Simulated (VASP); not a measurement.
Write the native input for VASP 6.6.1 that does the following.

```
Task                   : single point
Functional             : PBE
Dispersion             : D3(BJ)
Potentials or basis    : VASP PAW PBE potentials, release 64 (W_sv, C, Al)
Cutoff                 : 520 eV
k mesh                 : 6 × 4 × 1
Occupations            : gaussian, width 0.1 eV
Spin                   : no spin polarisation
Dipole correction      : yes
Further INCAR settings : LREAL = Auto; ALGO = Normal; EDIFF = 1e-06; NBANDS = 168
```

The structure of AlW16C16 lies in POSCAR:

```
AlW16C16
1.0
    5.8038113749      0.0000000000      0.0000000000
   -2.9019056875      7.5735822842      0.0000000000
    0.0000000000      0.0000000000     24.9530597246
W C Al
16 16 1
Direct
    0.8601095922      0.7202191844      0.3406395887
    0.8601095922      0.2202191844      0.3406395887
    0.3601095922      0.7202191844      0.3406395887
    0.3601095922      0.2202191844      0.3406395887
    0.7202191845      0.4404383689      0.4159775880
    0.7202191844      0.9404383689      0.4159775880
    0.2202191844      0.4404383689      0.4159775880
    0.2202191844      0.9404383689      0.4159775880
    0.5797955861      0.1598851162      0.4922919989
    0.5804953661      0.6611713204      0.4913153837
    0.0800398391      0.1598860643      0.4923079486
    0.0805890085      0.6612589179      0.4912188265
    0.4335499240      0.8707844609      0.5671827833
    0.4438319747      0.3875016408      0.5664265477
    0.9372348194      0.8707856717      0.5672002617
    0.9409733078      0.3817591697      0.5658015398
    0.0034611909      0.0069223818      0.3531959219
    0.0034611909      0.5069223818      0.3531959219
    0.5034611909      0.0069223818      0.3531959219
    0.5034611909      0.5069223818      0.3531959219
    0.8635707832      0.7271415663      0.4285339212
    0.8635707832      0.2271415663      0.4285339212
    0.3635707831      0.7271415663      0.4285339212
    0.3635707831      0.2271415663      0.4285339212
    0.7227572477      0.4446346612      0.5032156669
    0.7229791380      0.9458956090      0.5046436342
    0.2219226767      0.4446521283      0.5032268425
    0.2226706881      0.9453427167      0.5041164108
    0.5926816536      0.1854959936      0.5796390106
    0.5878478512      0.6754644299      0.5783508297
    0.0930058706      0.1855670625      0.5796570641
    0.0843001219      0.6681506919      0.5752640210
    0.2983535289      1.0964106379      0.6288984385
```

These files were run (other wordings do the same):

INCAR

```
SYSTEM = AlW16C16
ALGO = Normal
DIPOL = 0.5 0.5 0.465
EDIFF = 1E-6
ENCUT = 520
GGA = PE
IDIPOL = 3
ISIF = 2
ISMEAR = 0
IVDW = 12
LASPH = .True.
LCHARG = .False.
LDIPOL = .True.
LREAL = Auto
LUSENCCL = .False.
LWAVE = .False.
NBANDS = 168
NELM = 100
PREC = Accurate
SIGMA = 0.1
```

KPOINTS

```
k-points
0
Gamma
  6 4 1
  0 0 0
```

Potentials or basis: VASP PAW PBE potentials, release 64 (W_sv, C, Al).

Launch:

```sh
$ cat potpaw_PBE.64/W_sv/POTCAR potpaw_PBE.64/C/POTCAR potpaw_PBE.64/Al/POTCAR > POTCAR
$ mpirun -np 1 vasp_std > vasp.out
```

Results of the run:

* Largest force: 1.627 eV/Å
* Band gap on the k mesh: zero (an odd number of electrons rules out a gap without spin polarisation)
* Dispersion energy per atom: -0.321 eV

Caveat: spin-orbit coupling is left out, which moves the levels of the heavy elements; an odd number of electrons without spin polarisation forces a metal; a magnetic or distorted state may lie lower.

Wall time 4.7 min on 1 × NVIDIA H100 80GB with 1 thread of Intel Xeon 8481C (shared host), peak memory 2.6 GiB.
